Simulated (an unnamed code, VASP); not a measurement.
**Two plane-wave programs on Sc2GaS**

Contents of INCAR:

```
SYSTEM = Sc2GaS
PREC = Accurate
ENCUT = 600
EDIFF = 1E-7
ISMEAR = 0
SIGMA = 0.1
LREAL = .FALSE.
LASPH = .TRUE.
NELM = 100
ALGO = Normal
ISIF = 3
LWAVE = .FALSE.
LCHARG = .FALSE.
GGA = PE
IBRION = 2
NSW = 90
EDIFFG = -0.04
```

File KPOINTS:

```
regular mesh
0
G
  4 4 4
  0 0 0
```

File POSCAR:

```
Sc2GaS
1.0
    3.8469657400      0.0000000000      0.0000000000
    0.0000000000      3.8469657400      0.0000000000
    0.0000000000      0.0000000000      5.5638024200
Sc Ga S
2 1 1
Direct
    0.5000000000      0.0000000000      0.2764209500
    0.0000000000      0.5000000000      0.7235790500
    0.0000000000      0.0000000000      0.5000000000
    0.5000000000      0.5000000000      0.0000000000
```

Input for the unnamed code:

```yaml
crystal:
  lattice:
    - [3.84696574, 0.0, 0.0]
    - [0.0, 3.84696574, 0.0]
    - [0.0, 0.0, 5.56380242]
  atoms:
    - { symbol: Sc, position: [0.5, 0.0, 0.27642095] }
    - { symbol: Sc, position: [0.0, 0.5, 0.72357905] }
    - { symbol: Ga, position: [0.0, 0.0, 0.5] }
    - { symbol: S, position: [0.5, 0.5, 0.0] }
basis:
  ecutwfc: 420
kpoints:
  mp_grid: { grid: [4, 4, 4] }
hamiltonian:
  xc: pbe
scf:
  occupations: { method: gaussian, width: 0.1 }
  lower_state_search: "off"
output:
  forces: true
  stress: true
  eigenvalues: true
relax:
  adjacent_minimum: "off"
  f_tol: 0.04
  max_steps: 70
  cell: { stress_tol: 0.4 }
```

Change from the starting cell: species swapped into the ZnCdS2 type (P-4m2, No. 115).

Alike in both runs: task relaxation of cell and atoms; functional PBE; k mesh 4 × 4 × 4; occupations gaussian, width 0.1 eV; no spin polarisation.

```csv
,VASP,unnamed code
version,VASP 6.6.1,unnamed code
potentials or method,"VASP PAW PBE potentials, release 64 (Sc_sv, Ga_d, S), cutoff 600 eV","scalar-relativistic, plane waves, PAW"
valence electrons in the cell,41,41
```

|  | VASP | unnamed code | unnamed code less VASP |
| --- | --- | --- | --- |
| gap on the k mesh at the Fermi level, each at its own relaxed structure (eV) | none | none | - |
| relaxed volume (Å³/atom) | 25.67 | 25.69 | +0.015 |
| relaxed length of the cell vector where the two differ most in proportion (Å) | 7.153 | 7.118 | -0.0348 |

A gap of «none» marks a metal or a gap that the smearing closes.

The k mesh is coarse, so the values compare programs but aren't converged. Noted on VASP's run: the volume moved by over 15 %.

Run times:

|  | unnamed code | VASP |
| --- | --- | --- |
| wall time | 77 s | not given |
| run on | 1 thread | 1 core |
| processor | Intel Xeon Platinum 8175M (Skylake/Cascade Lake) | AMD EPYC 9R45 (Zen 5) |
| launch command | `dft run input.yaml --threads 1 --pin off --max-ram 2560MiB --backend cpu --events-out ev --progress --plain --runs-dir out` | `mpirun -np 1 vasp_std > vasp.out` |

Each run was timed once on a shared host, so it is rough. The unnamed code's time covers its whole relaxation, of 12 steps. The unnamed code was a development build. These times show the scale of the cost.
